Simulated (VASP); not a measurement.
# Sn3Te in VASP: a series of runs

Sn3Te is run at these levels: PBE; tasks: single point.

Everything below comes from runs of VASP 6.6.1. Logs are shortened: lines on timing, memory, paths and dates and some standing lists are left out, and cuts for length are marked.

### 1 The cell of the first run

The typed cell holds 4 atoms: a = 6.405 Å, b = 6.405 Å, c = 6.405 Å, α = 137.89°, β = 137.89°, γ = 61.07°.

### 2 Single point, PBE (atoms moved at random)

Input file INCAR:

```
SYSTEM = Sn3Te
PREC = Accurate
ENCUT = 520
EDIFF = 1E-6
ISMEAR = -1
SIGMA = 0.05
LREAL = .False.
LASPH = .True.
NELM = 60
ALGO = Fast
ISIF = 2
LWAVE = .False.
LCHARG = .True.
GGA = PE
LELF = .True.
LVHAR = .True.
NBANDS = 32
```

Input file KPOINTS:

```
Automatic mesh
0
Gamma
  8 8 8
  0 0 0
```

Input file POSCAR:

```
Sn3Te
1.0
   -2.3009040000      2.3009040000      5.5164940000
    2.3009040000     -2.3009040000      5.5164940000
    2.3009040000      2.3009040000     -5.5164940000
Te Sn
1 3
Direct
    0.0013500000     -0.0144590000     -0.0096300000
    0.4883080000      0.4951230000     -0.0112840000
    0.2532850000      0.7573090000      0.5022290000
    0.7578750000      0.2446940000      0.4905730000
```

Potentials or basis: VASP PAW PBE potentials, release 64 (Te, Sn_d).

The run is started by

```console
> cat potpaw_PBE.64/Te/POTCAR potpaw_PBE.64/Sn_d/POTCAR > POTCAR
> mpirun -np 1 vasp_std > vasp.out
```

OUTCAR:

```text
SYSTEM = Sn3Te
   PREC = Accurate
   ENCUT = 520
   EDIFF = 1E-6
   ISMEAR = -1
   LREAL = .False.
   LASPH = .True.
   NELM = 60
   ISIF = 2
   GGA = PE

 ion  position               nearest neighbor table
   1  0.001  0.986  0.990-   2 3.18   2 3.25   2 3.26   2 3.33   4 3.52   3 3.53   4 3.53   3 3.55
                             3 3.60   4 3.65   4 3.66   3 3.69
   2  0.488  0.495  0.989-   1 3.18   1 3.25   1 3.26   1 3.33   4 3.49   3 3.52   3 3.55   4 3.55
                             3 3.63   4 3.64   3 3.67   4 3.69
   3  0.253  0.757  0.502-   4 3.20   4 3.22   4 3.29   4 3.31   2 3.52   1 3.53   2 3.55   1 3.55
                             1 3.60   2 3.63   2 3.67   1 3.69
   4  0.758  0.245  0.491-   3 3.20   3 3.22   3 3.29   3 3.31   2 3.49   1 3.52   1 3.53   2 3.55
                             2 3.64   1 3.65   1 3.66   2 3.69

  LATTYP: Found a body centered tetragonal cell.
 ALAT       =     4.6018080000
 C/A-ratio  =     2.3975333173

  Lattice vectors:

 A1 = (  -2.3009040000,   2.3009040000,   5.5164940000)
 A2 = (   2.3009040000,  -2.3009040000,   5.5164940000)
 A3 = (   2.3009040000,   2.3009040000,  -5.5164940000)

Analysis of symmetry for initial positions (statically):
=====================================================================
 Subroutine PRICEL returns:
 Original cell was already a primitive cell.

 Routine SETGRP: Setting up the symmetry group for a
 body centered tetragonal supercell.

 Subroutine GETGRP returns: Found  1 space group operations
 (whereof  1 operations were pure point group operations)
 out of a pool of 16 trial point group operations.

The static configuration has the point symmetry C_1 .

Analysis of symmetry for dynamics (positions and initial velocities):
=====================================================================
 Subroutine PRICEL returns:
 Original cell was already a primitive cell.

 Routine SETGRP: Setting up the symmetry group for a
 body centered tetragonal supercell.

 Subroutine GETGRP returns: Found  1 space group operations
 (whereof  1 operations were pure point group operations)
 out of a pool of 16 trial point group operations.

The dynamic configuration has the point symmetry C_1 .

 Subroutine INISYM returns: Found  1 space group operations
 (whereof  1 operations are pure point group operations),
 and found     1 'primitive' translations

----------------------------------------------------------------------------------------

                                     Primitive cell

  volume of cell :     116.8208

  direct lattice vectors                    reciprocal lattice vectors
    -2.300904000  2.300904000  5.516494000     0.000000000  0.217305894  0.090637278
     2.300904000 -2.300904000  5.516494000     0.217305894  0.000000000  0.090637278
     2.300904000  2.300904000 -5.516494000     0.217305894  0.217305894  0.000000000

  length of vectors
     6.404687696  6.404687696  6.404687696     0.235450563  0.235450563  0.307316942

  position of ions in fractional coordinates (direct lattice)
     0.001350000  0.985541000  0.990370000
     0.488308000  0.495123000  0.988716000
     0.253285000  0.757309000  0.502229000
     0.757875000  0.244694000  0.490573000

  ion indices of the primitive-cell ions
   primitive index   ion index
                 1           1
                 2           2
                 3           3
                 4           4

----------------------------------------------------------------------------------------

 KPOINTS: Automatic mesh

Automatic generation of k-mesh.
 Grid dimensions read from file:
 generate k-points for:    8    8    8

 Generating k-lattice:

  Cartesian coordinates                     Fractional coordinates (reciprocal lattice)
     0.000000000  0.027163237  0.011329660     0.125000000  0.000000000  0.000000000
     0.027163237  0.000000000  0.011329660     0.000000000  0.125000000  0.000000000
     0.027163237  0.027163237  0.000000000     0.000000000  0.000000000  0.125000000

  Length of vectors
     0.029431320  0.029431320  0.038414618

  Shift w.r.t. Gamma in fractional coordinates (k-lattice)
     0.000000000  0.000000000  0.000000000

 Subroutine IBZKPT returns following result:
 ===========================================

 Found    260 irreducible k-points:

 Following reciprocal coordinates:
            Coordinates               Weight
  0.000000  0.000000  0.000000      1.000000
  0.125000 -0.000000  0.000000      2.000000
 -0.000000  0.125000  0.000000      2.000000
 -0.000000  0.125000 -0.125000      2.000000
  0.125000 -0.000000 -0.125000      2.000000
  0.250000 -0.000000  0.000000      2.000000
[... 16 lines left out ...]
 -0.000000  0.375000 -0.125000      2.000000
  0.125000  0.250000 -0.375000      2.000000
 [... further k-points ...]
   k-points           NKPTS =    260   k-points in BZ     NKDIM =    260   number of bands    NBANDS=     32
   number of dos      NEDOS =    301   number of ions     NIONS =      4
   total plane-waves  NPLWV = 110592
   dimension x,y,z NGX =    48 NGY =   48 NGZ =   48
   dimension x,y,z NGXF=    96 NGYF=   96 NGZF=   96
   ions per type =               1   3
   NGX,Y,Z   is equivalent  to a cutoff of  12.46, 12.46, 12.46 a.u.
   NGXF,Y,Z  is equivalent  to a cutoff of  24.92, 24.92, 24.92 a.u.
 SYSTEM =  Sn3Te
   PREC   = accura    normal or accurate (medium, high low for compatibility)
   ISTART =      0    job   : 0-new  1-cont  2-samecut
   ICHARG =      2    charge: 1-file 2-atom 10-const
   ISPIN  =      1    spin polarized calculation?
   LNONCOLLINEAR =      F non collinear calculations
   LSORBIT =      F    spin-orbit coupling
   LASPH  =      T    aspherical Exc in radial PAW
   ENCUT  =  520.0 eV  38.22 Ry    6.18 a.u.  11.91 11.91 11.91*2*pi/ulx,y,z
   NELM   =     60;   NELMIN=  2; NELMDL= -5     # of ELM steps
   EDIFF  = 0.1E-05   stopping-criterion for ELM
   LREAL  =      F    real-space projection
   EDIFFG = 0.1E-04   stopping-criterion for IOM
   NSW    =      0    number of steps for IOM
   IBRION =     -1    ionic relax: 0-MD 1-quasi-New 2-CG
   NFREE  =      0    steps in history (QN), initial steepest desc. (CG)
   ISIF   =      2    stress and relaxation
   ISYM   =      2    0-nonsym 1-usesym 2-fastsym
   POTIM  = 0.5000    time-step for ionic-motion
   TEBEG  =    0.0;   TEEND  =   0.0 temperature during run
   PSTRESS=    0.0 pullay stress
   NELECT =      48.0000    total number of electrons
   NUPDOWN=      -1.0000    fix difference up-down
   EMIN   =  10.00;   EMAX   =-10.00  energy-range for DOS
   EFERMI =   0.00;   METHOD = LEGACY
   ISMEAR =    -1;   SIGMA  =   0.05  broadening in eV -4-tet -1-fermi 0-gaus
   EFERMI_NEDOS =   21; number of points for ismear=-14 and -15
   IALGO  =     68    algorithm
   IMIX   =      4    mixing-type and parameters
     AMIX     =   0.40;   BMIX     =  1.00
     AMIX_MAG =   1.60;   BMIX_MAG =  1.00
  volume/ion in A,a.u.               =      29.21       197.09
  Fermi-wavevector in a.u.,A,eV,Ry     =   1.217069  2.299927 20.153724  1.481257
  Thomas-Fermi vector in A             =   2.352402
   LORBIT       =      0    0 simple, 1 ext, 2 COOP (PROOUT), +10 PAW based schemes
   GGA     = PE    functional components
   LHFCALC =     F    Hartree Fock is set to
   AEXX    =    0.0000 exact exchange contribution
   IVDW    =     0    specifies the selected vdW correction
   LEPSILON=     F    determine dielectric tensor
   LRPA    =     F    only Hartree local field effects (RPA)
 non-spin polarized calculation
 RMM-DIIS sequential band-by-band and
  energy-cutoff  :      520.00
  volume of cell :      116.82
 maximum number of plane-waves:      3184
   NGX = 23   NGY = 23   NGZ = 23

 number of electron      48.0000002 magnetization

 Free energy of the ion-electron system (eV)
  ---------------------------------------------------
  ext. energy  EPLUGINS =         0.00000000
  ---------------------------------------------------
  free energy    TOTEN  =       -14.45484300 eV

  energy without entropy =      -14.43784198  energy(sigma->0) =      -14.44634249

 E-fermi :   7.4846     XC(G=0):  -9.9906

 val. band max:        7.4714218545   @ k =  -0.2500   0.5000   0.5000
 cond. band min:       7.4872001393   @ k =  -0.3750   0.0000   0.5000
 fundamental gap:      0.0157782848
 Fermi energy:         7.4846096927

 k-point     1 :       0.0000    0.0000    0.0000
  band No.  band energies     occupation
      1     -14.2447      2.00000
      2     -14.2246      2.00000
      3     -14.1895      2.00000
      4     -14.1845      2.00000
      5     -14.1833      2.00000
      6     -14.1829      2.00000
[... 24 lines left out ...]
     31      13.8056      0.00000
     32      13.8940      0.00000

 k-point     2 :       0.1250   -0.0000    0.0000
  band No.  band energies     occupation
      1     -14.2345      2.00000
      2     -14.2202      2.00000
      3     -14.1922      2.00000
      4     -14.1882      2.00000
      5     -14.1841      2.00000
      6     -14.1832      2.00000
[... 24 lines left out ...]
     31      13.2760      0.00000
     32      14.1453      0.00000

 k-point     3 :      -0.0000    0.1250    0.0000
  band No.  band energies     occupation
      1     -14.2345      2.00000
      2     -14.2203      2.00000
      3     -14.1914      2.00000
      4     -14.1886      2.00000
      5     -14.1849      2.00000
      6     -14.1835      2.00000
[... 24 lines left out ...]
     31      13.2123      0.00000
     32      14.1178      0.00000

 k-point     4 :      -0.0000    0.1250   -0.1250
  band No.  band energies     occupation
      1     -14.2345      2.00000
      2     -14.2203      2.00000
      3     -14.1916      2.00000
      4     -14.1885      2.00000
      5     -14.1844      2.00000
      6     -14.1826      2.00000
[... 24 lines left out ...]
     31      13.2969      0.00000
     32      14.1628      0.00000

 k-point     5 :       0.1250   -0.0000   -0.1250
  band No.  band energies     occupation
      1     -14.2345      2.00000
      2     -14.2206      2.00000
      3     -14.1910      2.00000
      4     -14.1877      2.00000
      5     -14.1838      2.00000
      6     -14.1827      2.00000
[... 584 lines left out ...]
     31      13.4503      0.00000
     32      13.6491      0.00000

 k-point    22 :       0.2500    0.1250    0.0000
  band No.  band energies     occupation
      1     -14.2230      2.00000
      2     -14.2021      2.00000
      3     -14.1973      2.00000
      4     -14.1914      2.00000
      5     -14.1836      2.00000
      6     -14.1722      2.00000
[... 24 lines left out ...]
     31      12.8887      0.00000
     32      13.2006      0.00000

 k-point    23 :      -0.0000    0.3750   -0.1250
  band No.  band energies     occupation
      1     -14.2224      2.00000
      2     -14.2011      2.00000
      3     -14.1970      2.00000
      4     -14.1924      2.00000
      5     -14.1856      2.00000
      6     -14.1724      2.00000
[... 24 lines left out ...]
     31      12.8623      0.00000
     32      13.1240      0.00000

 k-point    24 :       0.1250    0.2500   -0.3750
  band No.  band energies     occupation
      1     -14.2230      2.00000
      2     -14.2001      2.00000
      3     -14.1963      2.00000
      4     -14.1926      2.00000
      5     -14.1839      2.00000
      6     -14.1716      2.00000
[... 24 lines left out ...]
     31      12.8785      0.00000
     32      13.1347      0.00000

 [... further k-points ...]

------------------------ aborting loop because EDIFF is reached ----------------------------------------

  FORCE on cell =-STRESS in cart. coord.  units (eV):
  Direction    XX          YY          ZZ          XY          YZ          ZX
  --------------------------------------------------------------------------------------
  -------------------------------------------------------------------------------------
  Total       -0.1308047     -0.1489766     -0.3567281     -0.0325492      0.0147178      0.0678317
  in kB       -1.7939641     -2.0431886     -4.8924656     -0.4464067      0.2018517      0.9302998
  external PRESSURE =      -2.9098728 kB  Pullay stress =       0.0000000 kB

 VOLUME and BASIS-vectors are now :
 -----------------------------------------------------------------------------
  energy-cutoff  :      520.00
  volume of cell :      116.82
      direct lattice vectors                 reciprocal lattice vectors
    -2.300904000  2.300904000  5.516494000     0.000000000  0.217305894  0.090637278
     2.300904000 -2.300904000  5.516494000     0.217305894  0.000000000  0.090637278
     2.300904000  2.300904000 -5.516494000     0.217305894  0.217305894  0.000000000

 POSITION                                       TOTAL-FORCE (eV/Angst)
 -----------------------------------------------------------------------------------
      4.54328      0.01422     -0.01919         0.053868     -0.080421      0.092945
      2.29062      2.25926     -0.02915        -0.064643      0.070794      0.094155
      2.31529     -0.00413      2.80439        -0.076859      0.027213     -0.096047
     -0.05202      2.30954      2.82442         0.087634     -0.017585     -0.091054
 -----------------------------------------------------------------------------------
    total drift:                               -0.000041     -0.000176     -0.000069

  FREE ENERGIE OF THE ION-ELECTRON SYSTEM (eV)
  ---------------------------------------------------
  free  energy   TOTEN  =       -14.4548430027 eV

  energy  without entropy=      -14.4378419845  energy(sigma->0) =      -14.44634249
```

Wall time 37 min (1 thread of AMD EPYC (Zen 3), shared host); peak memory 0.88 GiB.

What came out:

- Free energy: -14.4548 eV
- Pressure: -0.3 GPa
- Largest force: 0.134 eV/Å
- Band gap on the k mesh: zero (bands 24 and 25 overlap by 0.89 eV)

Forces on the atoms (eV/Å):
```
Te   0.054 -0.080  0.093
Sn  -0.065  0.071  0.094
Sn  -0.077  0.027 -0.096
Sn   0.088 -0.018 -0.091
```

Stress tensor (GPa, compression positive):
```
-0.18 -0.04  0.09
-0.04 -0.20  0.02
 0.09  0.02 -0.49
```

Caveat: the cell differs from its parent crystal (atoms moved at random); spin-orbit coupling is left out, which moves the levels of the heavy elements.

### 3 Single point, PBE

This run uses another cell than the first one, of 27.45 Å³/atom.

Input file INCAR:

```
PREC     = Accurate       # precision mode
ENCUT    = 520            # plane-wave cutoff, eV
EDIFF    = 1E-7           # SCF threshold, eV
ISMEAR   = -1             # smearing method
SIGMA    = 0.05           # smearing width, eV
LREAL    = F              # projectors in reciprocal space
LASPH    = T              # aspherical terms in the spheres
NELM     = 60             # most SCF steps
ALGO     = Fast           # electronic algorithm
ISIF     = 2              # what is computed and relaxed
LWAVE    = F              # write WAVECAR
LCHARG   = T              # write CHGCAR
GGA      = PE             # functional
LELF     = T              # ELF
LVHAR    = T            
NBANDS   = 32             # bands
```

Input file KPOINTS:

```
regular mesh
0
Gamma
  8 8 8
```

Input file POSCAR:

```
Sn3Te
1.0
   -2.2539335959      2.2539335959      5.4038808912
    2.2539335959     -2.2539335959      5.4038808912
    2.2539335959      2.2539335959     -5.4038808912
Te Sn
1 3
Direct
    0.0000000000      0.0000000000      0.0000000000
    0.5000000000      0.5000000000      0.0000000000
    0.2500000000      0.7500000000      0.5000000000
    0.7500000000      0.2500000000      0.5000000000
```

Potentials or basis: VASP PAW PBE potentials, release 64 (Te, Sn_d).

The run is started by

```console
> cat potpaw_PBE.64/Te/POTCAR potpaw_PBE.64/Sn_d/POTCAR > POTCAR
> mpirun -np 1 vasp_std > vasp.out
```

It took 4.3 min on 1 thread of AMD EPYC 9R45 (Zen 5), shared host; peak memory 0.39 GiB.

It converged, with:

```yaml
Free_energy: -14.4223 eV
Pressure: 2.7 GPa
Band_gap_on_the_k_mesh: zero (bands 24 and 25 overlap by 1.13 eV)
```

Stress tensor (GPa, compression positive):
```
2.98 0.00 0.00
0.00 2.98 0.00
0.00 0.00 2.00
```

Levels at points of the mesh, in eV from the Fermi level:
```
           k point  band 22  band 23  band 24  band 25  band 26  band 27
(0.00, 0.00, 0.00)    -3.28    -1.75    -1.75    -0.41     0.29     2.80
(0.50, 0.00, 0.00)    -1.99    -0.85    -0.74     0.64     1.10     1.20
(0.50, 0.50, 0.00)    -3.26    -2.55    -1.69    -0.61     2.70     2.85
(0.50, 0.50, 0.50)    -1.06    -0.16    -0.16     0.61     1.62     2.05
```

Caveat: spin-orbit coupling is left out, which moves the levels of the heavy elements.

### 4 Single point, PBE

This run uses another cell than the first one, of 28.62 Å³/atom.

Input file INCAR:

```
SYSTEM = Sn3Te
PREC = Accurate ; ENCUT = 520
EDIFF = 1E-7 ; ISMEAR = -1
SIGMA = 0.05 ; LREAL = .FALSE.
LASPH = .TRUE. ; NELM = 60
ALGO = Fast ; ISIF = 2
LWAVE = .FALSE. ; LCHARG = .TRUE.
GGA = PE ; LELF = .TRUE.
LVHAR = .TRUE. ; NBANDS = 32
```

Input file KPOINTS:

```
Automatic mesh
0
G
  8 8 8
  0 0 0
```

Input file POSCAR:

```
Sn3Te
1.0
   -2.2854612260      2.2854612260      5.4794694348
    2.2854612260     -2.2854612260      5.4794694348
    2.2854612260      2.2854612260     -5.4794694348
Te Sn
1 3
Direct
    0.0000000000      0.0000000000      0.0000000000
    0.5000000000      0.5000000000      0.0000000000
    0.2500000000      0.7500000000      0.5000000000
    0.7500000000      0.2500000000      0.5000000000
```

The run is started by

```console
> cat potpaw_PBE.64/Te/POTCAR potpaw_PBE.64/Sn_d/POTCAR > POTCAR
> mpirun -np 1 vasp_std > vasp.out
```

It took 4.3 min on 1 thread of AMD EPYC 9R45 (Zen 5), shared host; peak memory 0.4 GiB.

It converged, with:

```yaml
Free_energy: -14.4679 eV
Pressure: 0.5 GPa
Band_gap_on_the_k_mesh: zero (bands 24 and 25 overlap by 0.98 eV)
```

Stress tensor (GPa, compression positive):
```
0.63 0.00 0.00
0.00 0.63 0.00
0.00 0.00 0.13
```

Levels at points of the mesh, in eV from the Fermi level:
```tsv
k point	band 21	band 22	band 23	band 24	band 25	band 26	band 27	band 28
(0.00, 0.00, 0.00)	-3.14	-3.14	-1.66	-1.66	-0.36	0.37	2.70	2.70
(0.50, 0.00, 0.00)	-2.29	-1.92	-0.87	-0.67	0.67	1.07	1.09	1.27
(0.50, 0.50, 0.00)	-4.73	-3.21	-2.48	-1.61	-0.52	2.59	2.72	4.95
(0.50, 0.50, 0.50)	-3.81	-1.07	-0.16	-0.16	0.55	1.56	2.02	3.55
```

Caveat: spin-orbit coupling is left out, which moves the levels of the heavy elements.

### 5 Single point, PBE

This run uses another cell than the first one, of 30.37 Å³/atom.

Input file INCAR:

```
SYSTEM = Sn3Te
PREC = Accurate ; ENCUT = 520
EDIFF = 1E-7 ; ISMEAR = -1
SIGMA = 0.05 ; LREAL = .False.
LASPH = .True. ; NELM = 80
ALGO = Fast ; ISIF = 2
LWAVE = .False. ; LCHARG = .False.
GGA = PE ; NBANDS = 32
```

Input file KPOINTS:

```
regular mesh
0
Gamma
  8 8 8
  0 0 0
```

Input file POSCAR:

```
Sn3Te
1.0
   -2.3311825249      2.3311825249      5.5890877722
    2.3311825249     -2.3311825249      5.5890877722
    2.3311825249      2.3311825249     -5.5890877722
Te Sn
1 3
Direct
    0.0000000000      0.0000000000      0.0000000000
    0.5000000000      0.5000000000      0.0000000000
    0.2500000000      0.7500000000      0.5000000000
    0.7500000000      0.2500000000      0.5000000000
```

The run is started by

```console
> cat potpaw_PBE.64/Te/POTCAR potpaw_PBE.64/Sn_d/POTCAR > POTCAR
> mpirun -np 1 vasp_std > vasp.out
```

It took 4 min on 1 thread of AMD EPYC 9R45 (Zen 5), shared host; peak memory 0.41 GiB.

Results (log left out):

- Free energy: -14.4333 eV
- Pressure: -2.0 GPa
- Band gap on the k mesh: zero (bands 24 and 25 overlap by 0.79 eV)

Stress tensor (GPa, compression positive):
```
-2.02  0.00  0.00
 0.00 -2.02  0.00
 0.00  0.00 -1.91
```

Levels at points of the mesh, in eV from the Fermi level:
| k point | band 22 | band 23 | band 24 | band 25 | band 26 | band 27 |
| --- | --- | --- | --- | --- | --- | --- |
| (0.00, 0.00, 0.00) | -2.95 | -1.53 | -1.53 | -0.30 | 0.48 | 2.57 |
| (0.50, 0.00, 0.00) | -1.82 | -0.90 | -0.58 | 0.68 | 0.98 | 1.03 |
| (0.50, 0.50, 0.00) | -3.13 | -2.37 | -1.49 | -0.41 | 2.44 | 2.54 |
| (0.50, 0.50, 0.50) | -1.08 | -0.15 | -0.15 | 0.47 | 1.48 | 1.97 |

Caveat: semilocal functionals underestimate gaps, and a narrow one can read as zero; spin-orbit coupling is left out, which moves the levels of the heavy elements.

[end of part 1 of 2]

The gap in the log of VASP goes by the Fermi energy; the results here count the filled bands.